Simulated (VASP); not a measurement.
Input of a VASP 6.6.1 run:

INCAR

```
SYSTEM = Si3N4
ALGO = Normal
EDIFF = 1E-6
EDIFFG = -0.02
ENCUT = 520
GGA = PE
IBRION = 2
ISIF = 2
ISMEAR = -1
KPAR = 4
LASPH = .TRUE.
LCHARG = .FALSE.
LREAL = .FALSE.
LWAVE = .FALSE.
NELM = 100
NSW = 80
PREC = Accurate
SIGMA = 0.02
```

Contents of KPOINTS:

```
k-points
0
G
  4 4 10
  0 0 0
```

POSCAR

```
Si3N4
1.0
    7.6020000000      0.0000000000      0.0000000000
   -3.8010000000      6.5835251196      0.0000000000
    0.0000000000      0.0000000000      2.9060000000
Si N
6 8
Direct
    0.7684700000      0.1745300000      0.2500000000
    0.5939400000      0.7684700000      0.7500000000
    0.8254700000      0.5939400000      0.2500000000
    0.2315300000      0.8254700000      0.7500000000
    0.4060600000      0.2315300000      0.2500000000
    0.1745300000      0.4060600000      0.7500000000
    0.0305400000      0.3302300000      0.2459000000
    0.7003100000      0.0305400000      0.7459000000
    0.6697700000      0.7003100000      0.2459000000
    0.9694600000      0.6697700000      0.7459000000
    0.2996900000      0.9694600000      0.2459000000
    0.3302300000      0.2996900000      0.7459000000
    0.6666666667      0.3333333333      0.2502000000
    0.3333333333      0.6666666667      0.7502000000
```

Potentials or basis: VASP PAW PBE potentials, release 64 (Si, N).

Launch:

```bash
$ cat potpaw_PBE.64/Si/POTCAR potpaw_PBE.64/N/POTCAR > POTCAR
$ mpirun -np 4 vasp_std > vasp.out
```

**Question.** Estimate the energy gained by relaxing.

**Answer.** 0.8 meV/atom.

**Question.** What does it give for the band gap on the k mesh?

**Answer.** 4.33 eV (least direct gap 4.52 eV).

Step by step:
| step | energy change (eV) | largest force (eV/Å) | pressure (GPa) |
| --- | --- | --- | --- |
| 1 | 0.0000 | 0.3059 | 5.50 |
| 2 | 0.0112 | 0.4431 | 5.52 |
| 3 | -0.0107 | 0.0369 | 5.47 |
| 4 | -0.0107 | 0.0393 | 5.47 |
| 5 | -0.0110 | 0.0364 | 5.45 |
| 6 | -0.0111 | 0.0452 | 5.45 |
| 7 | -0.0113 | 0.0328 | 5.44 |
| 8 | -0.0115 | 0.0183 | 5.42 |

A k mesh can miss the band edges.

The PBE relaxation behind this (14 atoms in its input) took 4.8 min (wall time) on 4 MPI ranks of virtual AMD Turin. The host was shared with other jobs.
